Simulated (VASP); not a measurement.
# Cu (Fm-3m) in VASP: single point with PBE+D3(BJ)

Aim: the single point of Cu with PBE+D3(BJ).

Everything below comes from runs of VASP 6.6.1. Logs are shortened: lines on timing, memory, paths and dates and some standing lists are left out, and cuts for length are marked.

### Step 1. The cell of the first run

Symmetry: Fm-3m, No. 225, cubic system. Conventional cell: a = 3.562 Å, b = 3.562 Å, c = 3.562 Å, α = 90.00°, β = 90.00°, γ = 90.00°. Within 3.3 Å of Cu (site symmetry m-3m) lie 12 Cu at 2.52 Å.

### Step 2. Single point, PBE+D3(BJ)

The input, INCAR:

```
SYSTEM = Cu
PREC = Accurate
ENCUT = 600
EDIFF = 1E-6
ISMEAR = 0
SIGMA = 0.1
LREAL = .False.
LASPH = .True.
NELM = 120
ALGO = Normal
ISIF = 2
LWAVE = .False.
LCHARG = .False.
GGA = PE
IVDW = 12
NBANDS = 12
GGA_COMPAT = .False.
```

The input, KPOINTS:

```
Automatic mesh
0
Gamma
  20 20 20
  0 0 0
```

The input, POSCAR:

```
Cu
1.0
    0.0000000000      1.7812108063      1.7812108063
    1.7812108063      0.0000000000      1.7812108063
    1.7812108063      1.7812108063      0.0000000000
Cu
1
Direct
    0.0000000000      0.0000000000      0.0000000000
```

Potentials or basis: VASP PAW PBE potentials, release 64 (Cu).

The run is started by

```bash
> cat potpaw_PBE.64/Cu/POTCAR > POTCAR
> mpirun -np 1 vasp_std > vasp.out
```

OUTCAR:

```text
SYSTEM = Cu
   PREC = Accurate
   ENCUT = 600
   EDIFF = 1E-6
   ISMEAR = 0
   LREAL = .False.
   LASPH = .True.
   NELM = 120
   ISIF = 2
   GGA = PE
   IVDW = 12
 IVDW          = 12

 ion  position               nearest neighbor table
   1  0.000  0.000  0.000-

  LATTYP: Found a face centered cubic cell.
 ALAT       =     3.5624216126

  Lattice vectors:

 A1 = (   0.0000000000,   1.7812108063,   1.7812108063)
 A2 = (   1.7812108063,   0.0000000000,   1.7812108063)
 A3 = (   1.7812108063,   1.7812108063,   0.0000000000)

Analysis of symmetry for initial positions (statically):
=====================================================================
 Subroutine PRICEL returns:
 Original cell was already a primitive cell.

 Routine SETGRP: Setting up the symmetry group for a
 face centered cubic supercell.

 Subroutine GETGRP returns: Found 48 space group operations
 (whereof 48 operations were pure point group operations)
 out of a pool of 48 trial point group operations.

The static configuration has the point symmetry O_h .

Analysis of symmetry for dynamics (positions and initial velocities):
=====================================================================
 Subroutine PRICEL returns:
 Original cell was already a primitive cell.

 Routine SETGRP: Setting up the symmetry group for a
 face centered cubic supercell.

 Subroutine GETGRP returns: Found 48 space group operations
 (whereof 48 operations were pure point group operations)
 out of a pool of 48 trial point group operations.

The dynamic configuration has the point symmetry O_h .

 Subroutine INISYM returns: Found 48 space group operations
 (whereof 48 operations are pure point group operations),
 and found     1 'primitive' translations

----------------------------------------------------------------------------------------

                                     Primitive cell

  volume of cell :      11.3025

  direct lattice vectors                    reciprocal lattice vectors
     0.000000000  1.781210806  1.781210806    -0.280707931  0.280707931  0.280707931
     1.781210806  0.000000000  1.781210806     0.280707931 -0.280707931  0.280707931
     1.781210806  1.781210806  0.000000000     0.280707931  0.280707931 -0.280707931

  length of vectors
     2.519012480  2.519012480  2.519012480     0.486200398  0.486200398  0.486200398

  position of ions in fractional coordinates (direct lattice)
     0.000000000  0.000000000  0.000000000

  ion indices of the primitive-cell ions
   primitive index   ion index
                 1           1

----------------------------------------------------------------------------------------

 KPOINTS: Automatic mesh

Automatic generation of k-mesh.
 Grid dimensions read from file:
 generate k-points for:   20   20   20

 Generating k-lattice:

  Cartesian coordinates                     Fractional coordinates (reciprocal lattice)
    -0.014035397  0.014035397  0.014035397     0.050000000  0.000000000  0.000000000
     0.014035397 -0.014035397  0.014035397     0.000000000  0.050000000  0.000000000
     0.014035397  0.014035397 -0.014035397     0.000000000  0.000000000  0.050000000

  Length of vectors
     0.024310020  0.024310020  0.024310020

  Shift w.r.t. Gamma in fractional coordinates (k-lattice)
     0.000000000  0.000000000  0.000000000

 Subroutine IBZKPT returns following result:
 ===========================================

 Found    256 irreducible k-points:

 Following reciprocal coordinates:
            Coordinates               Weight
  0.000000  0.000000  0.000000      1.000000
  0.050000  0.000000  0.000000      8.000000
  0.100000  0.000000  0.000000      8.000000
  0.150000  0.000000  0.000000      8.000000
  0.200000  0.000000  0.000000      8.000000
  0.250000  0.000000  0.000000      8.000000
[... 16 lines left out ...]
 -0.400000  0.050000  0.000000     24.000000
 -0.350000  0.050000  0.000000     24.000000
 [... further k-points ...]
   k-points           NKPTS =    256   k-points in BZ     NKDIM =    256   number of bands    NBANDS=     12
   number of dos      NEDOS =    301   number of ions     NIONS =      1
   total plane-waves  NPLWV =   8000
   dimension x,y,z NGX =    20 NGY =   20 NGZ =   20
   dimension x,y,z NGXF=    40 NGYF=   40 NGZF=   40
   ions per type =               1
   NGX,Y,Z   is equivalent  to a cutoff of  13.20, 13.20, 13.20 a.u.
   NGXF,Y,Z  is equivalent  to a cutoff of  26.40, 26.40, 26.40 a.u.
 SYSTEM =  Cu
   PREC   = accura    normal or accurate (medium, high low for compatibility)
   ISTART =      0    job   : 0-new  1-cont  2-samecut
   ICHARG =      2    charge: 1-file 2-atom 10-const
   ISPIN  =      1    spin polarized calculation?
   LNONCOLLINEAR =      F non collinear calculations
   LSORBIT =      F    spin-orbit coupling
   LASPH  =      T    aspherical Exc in radial PAW
   ENCUT  =  600.0 eV  44.10 Ry    6.64 a.u.   5.03  5.03  5.03*2*pi/ulx,y,z
   NELM   =    120;   NELMIN=  2; NELMDL= -5     # of ELM steps
   EDIFF  = 0.1E-05   stopping-criterion for ELM
   LREAL  =      F    real-space projection
   EDIFFG = 0.1E-04   stopping-criterion for IOM
   NSW    =      0    number of steps for IOM
   IBRION =     -1    ionic relax: 0-MD 1-quasi-New 2-CG
   NFREE  =      0    steps in history (QN), initial steepest desc. (CG)
   ISIF   =      2    stress and relaxation
   ISYM   =      2    0-nonsym 1-usesym 2-fastsym
   POTIM  = 0.5000    time-step for ionic-motion
   TEBEG  =    0.0;   TEEND  =   0.0 temperature during run
   PSTRESS=    0.0 pullay stress
   NELECT =      11.0000    total number of electrons
   NUPDOWN=      -1.0000    fix difference up-down
   EMIN   =  10.00;   EMAX   =-10.00  energy-range for DOS
   EFERMI =   0.00;   METHOD = LEGACY
   ISMEAR =     0;   SIGMA  =   0.10  broadening in eV -4-tet -1-fermi 0-gaus
   EFERMI_NEDOS =   21; number of points for ismear=-14 and -15
   IALGO  =     38    algorithm
   IMIX   =      4    mixing-type and parameters
     AMIX     =   0.40;   BMIX     =  1.00
     AMIX_MAG =   1.60;   BMIX_MAG =  1.00
  volume/ion in A,a.u.               =      11.30        76.27
  Fermi-wavevector in a.u.,A,eV,Ry     =   1.622359  3.065815 35.811215  2.632050
  Thomas-Fermi vector in A             =   2.715985
   LORBIT       =      0    0 simple, 1 ext, 2 COOP (PROOUT), +10 PAW based schemes
   GGA     = PE    functional components
   LHFCALC =     F    Hartree Fock is set to
   AEXX    =    0.0000 exact exchange contribution
   IVDW    =    12    specifies the selected vdW correction
   LEPSILON=     F    determine dielectric tensor
   LRPA    =     F    only Hartree local field effects (RPA)
 non-spin polarized calculation
 Gauss-broadening in eV      SIGMA  =   0.10
  energy-cutoff  :      600.00
  volume of cell :       11.30
 maximum number of plane-waves:       388
   NGX =  9   NGY =  9   NGZ =  9

 number of electron      11.0000013 magnetization

 Free energy of the ion-electron system (eV)
  ---------------------------------------------------
  ext. energy  EPLUGINS =         0.00000000
  ---------------------------------------------------
  free energy    TOTEN  =        -3.70934309 eV

  energy without entropy =       -3.70807826  energy(sigma->0) =       -3.70871067

 E-fermi :   8.1209     XC(G=0): -12.9830

 val. band max:        8.0695427243   @ k =   0.4500   0.3000   0.0000
 cond. band min:       8.1222634326   @ k =   0.5000   0.2500   0.1000
 fundamental gap:      0.0527207083
 Fermi energy:         8.1208725122

 k-point     1 :       0.0000    0.0000    0.0000
  band No.  band energies     occupation
      1      -1.5481      2.00000
      2       4.9789      2.00000
      3       4.9789      2.00000
      4       4.9789      2.00000
      5       5.8592      2.00000
      6       5.8592      2.00000
      7      31.0879      0.00000
      8      34.0779      0.00000
      9      34.0779      0.00000
     10      34.0779      0.00000
     11      36.6139      0.00000
     12      36.6139      0.00000

 k-point     2 :       0.0500    0.0000    0.0000
  band No.  band energies     occupation
      1      -1.4539      2.00000
      2       4.9579      2.00000
      3       4.9975      2.00000
      4       4.9975      2.00000
      5       5.8516      2.00000
      6       5.8516      2.00000
      7      30.6395      0.00000
      8      32.7723      0.00000
      9      33.7700      0.00000
     10      33.7700      0.00000
     11      37.0506      0.00000
     12      37.0506      0.00000

 k-point     3 :       0.1000    0.0000    0.0000
  band No.  band energies     occupation
      1      -1.1741      2.00000
      2       4.8995      2.00000
      3       5.0474      2.00000
      4       5.0474      2.00000
      5       5.8345      2.00000
      6       5.8345      2.00000
      7      28.7095      0.00000
      8      31.9709      0.00000
      9      33.1731      0.00000
     10      33.1731      0.00000
     11      37.9956      0.00000
     12      37.9957      0.00000

 k-point     4 :       0.1500    0.0000    0.0000
  band No.  band energies     occupation
      1      -0.7174      2.00000
      2       4.8182      2.00000
      3       5.1089      2.00000
      4       5.1089      2.00000
      5       5.8264      2.00000
      6       5.8264      2.00000
      7      26.1241      0.00000
      8      31.6943      0.00000
      9      32.5765      0.00000
     10      32.5765      0.00000
     11      38.4137      0.00000
     12      38.8753      0.00000

 k-point     5 :       0.2000    0.0000    0.0000
  band No.  band energies     occupation
      1      -0.1021      2.00000
      2       4.7393      2.00000
      3       5.1496      2.00000
      4       5.1496      2.00000
      5       5.8570      2.00000
      6       5.8571      2.00000
      7      23.5022      0.00000
      8      31.3999      0.00000
      9      32.0610      0.00000
     10      32.0610      0.00000
     11      38.4248      0.00000
     12      38.5313      0.00000
[... 228 lines left out ...]
      1       2.8604      2.00000
      2       4.9078      2.00000
      3       4.9746      2.00000
      4       6.0727      2.00000
      5       6.4688      2.00000
      6       7.4235      2.00000
      7      12.2296      0.00000
      8      28.8753      0.00000
      9      30.1101      0.00000
     10      30.2842      0.00000
     11      34.7533      0.00000
     12      34.9425      0.00000

 k-point    22 :      -0.4500    0.0500    0.0000
  band No.  band energies     occupation
      1       2.8437      2.00000
      2       4.9164      2.00000
      3       4.9751      2.00000
      4       6.0506      2.00000
      5       6.4293      2.00000
      6       7.3066      2.00000
      7      12.4639      0.00000
      8      28.6388      0.00000
      9      30.2358      0.00000
     10      30.6238      0.00000
     11      34.3638      0.00000
     12      35.2064      0.00000

 k-point    23 :      -0.4000    0.0500    0.0000
  band No.  band energies     occupation
      1       2.7040      2.00000
      2       4.9509      2.00000
      3       5.0009      2.00000
      4       5.7195      2.00000
      5       6.3339      2.00000
      6       6.8053      2.00000
      7      13.8092      0.00000
      8      28.4801      0.00000
      9      30.4333      0.00000
     10      31.2935      0.00000
     11      34.1750      0.00000
     12      35.5955      0.00000

 k-point    24 :      -0.3500    0.0500    0.0000
  band No.  band energies     occupation
      1       2.3541      2.00000
      2       5.0053      2.00000
      3       5.0482      2.00000
      4       5.1717      2.00000
      5       6.1956      2.00000
      6       6.4932      2.00000
      7      15.6906      0.00000
      8      28.4403      0.00000
      9      30.8186      0.00000
     10      32.0466      0.00000
     11      34.2472      0.00000
     12      36.0608      0.00000

 [... further k-points ...]

------------------------ aborting loop because EDIFF is reached ----------------------------------------

 Edisp (eV)   -0.61025

 E8    (eV) :    -0.2618

  FORCE on cell =-STRESS in cart. coord.  units (eV):
  Direction    XX          YY          ZZ          XY          YZ          ZX
  --------------------------------------------------------------------------------------
  -------------------------------------------------------------------------------------
  Total       0.05281     0.05281     0.05281    -0.00000     0.00000     0.00000
  in kB       7.48592     7.48592     7.48592    -0.00000     0.00000     0.00000
  external pressure =        7.49 kB  Pullay stress =        0.00 kB

 VOLUME and BASIS-vectors are now :
 -----------------------------------------------------------------------------
  energy-cutoff  :      600.00
  volume of cell :       11.30
      direct lattice vectors                 reciprocal lattice vectors
     0.000000000  1.781210806  1.781210806    -0.280707931  0.280707931  0.280707931
     1.781210806  0.000000000  1.781210806     0.280707931 -0.280707931  0.280707931
     1.781210806  1.781210806  0.000000000     0.280707931  0.280707931 -0.280707931

 POSITION                                       TOTAL-FORCE (eV/Angst)
 -----------------------------------------------------------------------------------
      0.00000      0.00000      0.00000         0.000000      0.000000      0.000000
 -----------------------------------------------------------------------------------
    total drift:                                0.000000      0.000000      0.000000

  FREE ENERGIE OF THE ION-ELECTRON SYSTEM (eV)
  ---------------------------------------------------
  free  energy   TOTEN  =        -4.3195915454 eV

  energy  without entropy=       -4.3183267222  energy(sigma->0) =       -4.31895913
```

It took 23 s on 1 thread of Intel Xeon 8481C, shared host; peak memory 0.16 GiB.

Results:

* Free energy: -4.3196 eV
* Pressure: 0.7 GPa
* Band gap on the k mesh: zero (an odd number of electrons rules out a gap without spin polarisation)
* Dispersion energy per atom: -0.610 eV

Levels at points of the mesh, in eV from the Fermi level:
```csv
k point,band 2,band 3,band 4,band 5,band 6,band 7,band 8,band 9,band 10,band 11
"(0.00, 0.00, 0.00)",-3.14,-3.14,-3.14,-2.26,-2.26,22.97,25.96,25.96,25.96,28.49
"(0.50, 0.00, 0.00)",-3.18,-3.18,-1.65,-1.65,-1.11,4.01,21.44,22.79,22.79,25.74
"(0.50, 0.50, 0.00)",-4.63,-1.67,-1.50,-1.50,1.49,7.45,13.45,13.45,18.06,21.02
```

The gap in the log of VASP goes by the Fermi energy; the results here count the filled bands.